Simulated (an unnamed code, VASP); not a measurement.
**One calculation of BaRh2, two programs**

The input INCAR:

```
SYSTEM = BaRh2
ALGO = Normal ; EDIFF = 1E-7
ENCUT = 520 ; ISIF = 2
ISMEAR = 1 ; LASPH = .TRUE.
LCHARG = .FALSE. ; LREAL = .FALSE.
LWAVE = .FALSE. ; NBANDS = 49
NELM = 100 ; PREC = Accurate
SIGMA = 0.1
```

File KPOINTS:

```
k-points
0
G
  5 5 5
  0 0 0
```

POSCAR

```
BaRh2
1.0
    0.0000000000      3.9574050000      3.9574050000
    3.9574050000      0.0000000000      3.9574050000
    3.9574050000      3.9574050000      0.0000000000
Ba Rh
2 4
Direct
    0.5000000000      0.5000000000      0.5000000000
    0.7500000000      0.7500000000      0.7500000000
    0.1250000000      0.1250000000      0.6250000000
    0.1250000000      0.6250000000      0.1250000000
    0.1250000000      0.1250000000      0.1250000000
    0.6237365458      0.1262634542      0.1237365458
```

Input for the unnamed code:

```yaml
crystal:
  lattice:
    - [0.0, 3.957405, 3.957405]
    - [3.957405, 0.0, 3.957405]
    - [3.957405, 3.957405, 0.0]
  atoms:
    - { symbol: Ba, position: [0.5, 0.5, 0.5] }
    - { symbol: Ba, position: [0.75, 0.75, 0.75] }
    - { symbol: Rh, position: [0.125, 0.125, 0.625] }
    - { symbol: Rh, position: [0.125, 0.625, 0.125] }
    - { symbol: Rh, position: [0.125, 0.125, 0.125] }
    - { symbol: Rh, position: [0.6237365457920026, 0.12626345420799742, 0.12373654579200259] }
basis:
  ecutwfc: 550.0
kpoints:
  mp_grid:
    grid: [5, 5, 5]
hamiltonian:
  xc: lda
scf:
  occupations:
    method: cold
output:
  forces: true
```

Alike in both runs: task single point; functional LDA; k mesh 5 × 5 × 5; no spin polarisation.

|  | VASP | unnamed code |
| --- | --- | --- |
| version | VASP 6.6.1 | unnamed code |
| potentials or method | VASP PAW LDA potentials, release 64 (Ba_sv, Rh_pv), cutoff 520 eV | plane waves, PAW |
| occupations | methfessel-paxton of order 1, width 0.1 eV | cold |
| valence electrons in the cell | 80 | 88 |

VASP gave:

* rms of the force components (eV/Å): 0.009

Task: Estimate the unnamed code's values.

Result: rms of the force components (eV/Å): 0.008.

LDA's correlation is that of Perdew and Zunger in VASP and of Perdew and Wang (1992) in the unnamed code. Atom by atom the forces differ by 0.001 eV/Å (rms over components). VASP's potentials hold 80 valence electrons a cell and the unnamed code's 88, so a difference there can come from the potentials and not from the codes.

Neither program's run includes spin-orbit coupling.
